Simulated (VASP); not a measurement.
Write the native input for VASP 6.6.1 that does the following.

| Quantity | Value |
| --- | --- |
| Task | single point |
| Functional | PBEsol |
| Potentials or basis | VASP PAW PBE potentials, release 64 (Fe, Co) |
| Cutoff | 520 eV |
| k mesh | 1 × 1 × 1, shifted |
| Occupations | fermi-dirac, width 0.05 eV |
| Spin | no spin polarisation |
| Dipole correction | no |
| Further INCAR settings | LREAL = Auto; ALGO = Normal; EDIFF = 1e-06; NBANDS = 116; ISYM = 0 |

The structure of Fe7Co lies in POSCAR:

```
Fe7Co
1.0
    6.5711100000     -0.2250530000      0.0875820000
   -0.2250530000      6.2965610000     -0.2020190000
    0.0875820000     -0.2020190000      6.5998730000
Fe Co
21 3
Direct
    0.9278248537      0.2935003006      0.8914497114
    0.7059905068      0.2080614657      0.6123356175
    0.7860254554      0.5703984076      0.4563282709
    0.3496532822      0.4704101157      0.9074813178
    0.4063054858      0.8546309455      0.0870294992
    0.4016763511      0.3625241291      0.5729105914
    0.0672468785      0.0462697081      0.1458918594
    0.3923673525      0.0124260902      0.4859502583
    0.8971330357      0.9061684848      0.6715886117
    0.2291823487      0.0798825406      0.8334518774
    0.0477932857      0.8082924683      0.3855667533
    0.7172563162      0.5274944156      0.7835405547
    0.5620246435      0.1814774093      0.9276367352
    0.0324332113      0.4216148103      0.2118869010
    0.6720128839      0.8696463907      0.3849985995
    0.0782981601      0.1824665047      0.5104680335
    0.3462143790      0.2734753485      0.2046274328
    0.5061146912      0.8027927260      0.7307963118
    0.6343094131      0.5180049799      0.1228979347
    0.7609574503      0.9150290231      0.0292858776
    0.7325505416      0.2192838772      0.2713834445
    0.0182021092      0.6867497113      0.9880457265
    0.1157454074      0.5647521198      0.6294027846
    0.3601358761      0.6256411585      0.3529373945
```

One way to write it, as run:

INCAR

```
SYSTEM = Fe7Co
  PREC = Accurate
  ENCUT = 520
  EDIFF = 1E-6
  ISMEAR = -1
  SIGMA = 0.05
  LREAL = Auto
  LASPH = .True.
  NELM = 80
  ALGO = Normal
  ISIF = 2
  LWAVE = .False.
  LCHARG = .True.
  GGA = PS
  LELF = .True.
  LVHAR = .True.
  ISYM = 0
  NBANDS = 116
```

KPOINTS

```
Automatic mesh
0
Gamma
  1 1 1
  0.25 0.25 0.25
```

Potentials or basis: VASP PAW PBE potentials, release 64 (Fe, Co).

Run with:

```console
$ cat potpaw_PBE.64/Fe/POTCAR potpaw_PBE.64/Co/POTCAR > POTCAR
$ mpirun -np 1 vasp_std > vasp.out
```

It gave:

```yaml
Pressure: -20.3 GPa
Largest_force: 1.682 eV/Å
Band_gap_on_the_k_mesh: zero (an odd number of electrons rules out a gap without spin polarisation)
```

Caveat: the k points lie up to 1.00 Å⁻¹ apart, too coarse for converged energies and pressures of a metal; the atoms stand as in a frame of molecular dynamics; the PAW data sets were made with another functional, which shifts forces and pressure a little; the run has no spin polarisation.

Run time: 8.8 min on 1 thread of Intel(R) Xeon(R) Platinum 8259CL CPU @ 2.50GHz (Skylake/Cascade Lake), with other jobs on the host, peak memory 0.37 GiB.
